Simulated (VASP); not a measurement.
The system is HfB.

```
CELL_PARAMETERS angstrom
0.00000 2.31000 2.31000
2.31000 0.00000 2.31000
2.31000 2.31000 0.00000
ATOMIC_POSITIONS crystal
Hf 0.50000 0.50000 0.50000
B 0.00000 0.00000 0.00000
```

Base run:

* Program: VASP 6.6.1
* Functional: r2SCAN
* Potentials or basis: VASP PAW PBE potentials, release 64 (Hf_pv, B)
* Cutoff: 550 eV
* k mesh: 15 × 15 × 15
* Occupations: fermi-dirac, width 0.05 eV
* Spin: no spin polarisation

Its results: band gap on the k mesh zero (an odd number of electrons rules out a gap without spin polarisation); pressure 29.7 GPa.

**Question.** The run is repeated on the same cell with these changes: functional from r2SCAN to PBEsol; cutoff from 550 eV to 420 eV; further incar settings from ALGO = Normal; EDIFF = 1e-06; NBANDS = 14 to ALGO = Normal; EDIFF = 1e-08; NBANDS = 14. What comes out?

**Answer.** Band gap on the k mesh zero (an odd number of electrons rules out a gap without spin polarisation); pressure 24.6 GPa.

Caveats: the cell stands under pressure; the PAW data sets were made with another functional, which shifts forces and pressure a little; spin-orbit coupling is left out, which moves the levels of the heavy elements; an odd number of electrons without spin polarisation forces a metal; a magnetic or distorted state may lie lower.

Cost: of two timed runs behind this (inputs of 2 atoms), the shorter took 25 s of wall time and the longer 98 s, on one MPI rank of Intel Xeon 8481C. Of these: r2SCAN single point, 98 s. Launch command: `mpirun -np 1 vasp_std > vasp.out`. The hosts were shared, so the times are rough.
